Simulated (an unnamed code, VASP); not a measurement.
## GdIrF: VASP beside the unnamed code

File INCAR:

```
ALGO = Normal
EDIFF = 1E-6
ENCUT = 520
GGA = PE
ISIF = 2
ISMEAR = 0
ISPIN = 2
LASPH = True
LCHARG = True
LELF = True
LMAXMIX = 6
LORBIT = 11
LREAL = False
LVHAR = True
LWAVE = False
MAGMOM = 7 1 0
NBANDS = 28
NELM = 150
PREC = Accurate
SIGMA = 0.1
```

File KPOINTS:

```
k-points
0
Gamma
  4 4 4
```

The input POSCAR:

```
GdIrF
1.0
    3.8040734500      0.0000000000      0.0000000000
    0.0000000000      3.8040734500      0.0000000000
    0.0000000000      0.0000000000      4.3923126700
Gd Ir F
1 1 1
Direct
    0.5000000000      0.5000000000      0.5000000000
    0.0000000000      0.0000000000      0.0000000000
    0.5000000000      0.5000000000      0.0000000000
```

Input for the unnamed code:

```yaml
crystal:
  lattice:
    - [3.80407345, 0.0, 0.0]
    - [0.0, 3.80407345, 0.0]
    - [0.0, 0.0, 4.39231267]
  atoms:
    - { symbol: Gd, position: [0.5, 0.5, 0.5], spin: 7.0 }
    - { symbol: Ir, position: [0.0, 0.0, 0.0], spin: 1.0 }
    - { symbol: F, position: [0.5, 0.5, 0.0] }
basis:
  ecutwfc: 420
kpoints:
  mp_grid: { grid: [4, 4, 4] }
hamiltonian:
  xc: pbe
scf:
  occupations: { method: gaussian, width: 0.1 }
  lower_state_search: "off"
output:
  forces: true
  stress: true
  eigenvalues: true
  populations: true
magnetization:
  spin_polarized: true
```

Alike in both runs: task single point; functional PBE; k mesh 4 × 4 × 4; occupations gaussian, width 0.1 eV; collinear spin.

|  | VASP | unnamed code |
| --- | --- | --- |
| version | VASP 6.6.1 | unnamed code |
| potentials or method | VASP PAW PBE potentials, release 64 (Gd, Ir, F) | scalar-relativistic, plane waves, PAW |
| plane-wave cutoff (eV) | 520 | 420 |
| valence electrons in the cell | 34 | 42 |

The unnamed code gave:

| Item | Value |
| --- | --- |
| gap on the k mesh at the Fermi level (eV) | none |
| pressure (GPa) | -5.2 |
| traceless stress, the component that is largest in VASP (GPa) | -2.94 |
| net moment per atom (μB) | 2.55 |
| size of the moment on the site where the two differ most (μB) | 0.53 |

Problem. Which values does VASP return?

Solution. gap on the k mesh at the Fermi level (eV): none; pressure (GPa): -4.9; traceless stress, the component that is largest in VASP (GPa): -2.54; net moment per atom (μB): 2.47; size of the moment on the site where the two differ most (μB): 0.35.

Site moments also hang on the region over which each program counts them. A gap of «none» marks a metal or a gap that the smearing closes. VASP's potentials hold 34 valence electrons a cell and the unnamed code's 42, so a difference there can come from the potentials and not from the codes.

The k mesh is coarse, so the values compare programs but aren't converged. Spin-orbit coupling is off throughout.

Time and hardware:

|  | VASP | unnamed code |
| --- | --- | --- |
| wall time | not given | 84 s |
| run on | 1 core | 1 thread |
| processor | Intel Xeon 6975P-C (Granite Rapids) | Arm Neoverse N1 |
| launch command | `mpirun -np 1 vasp_std > vasp.out` | `dft run input.yaml --threads 1 --pin off --max-ram 2560MiB --backend cpu --events-out ev --progress --plain --runs-dir out` |

Each run was timed once on a host shared with other jobs, which can slow it. A run may also have computed things that aren't shown. The unnamed code was a development build. These times show the scale of the cost.
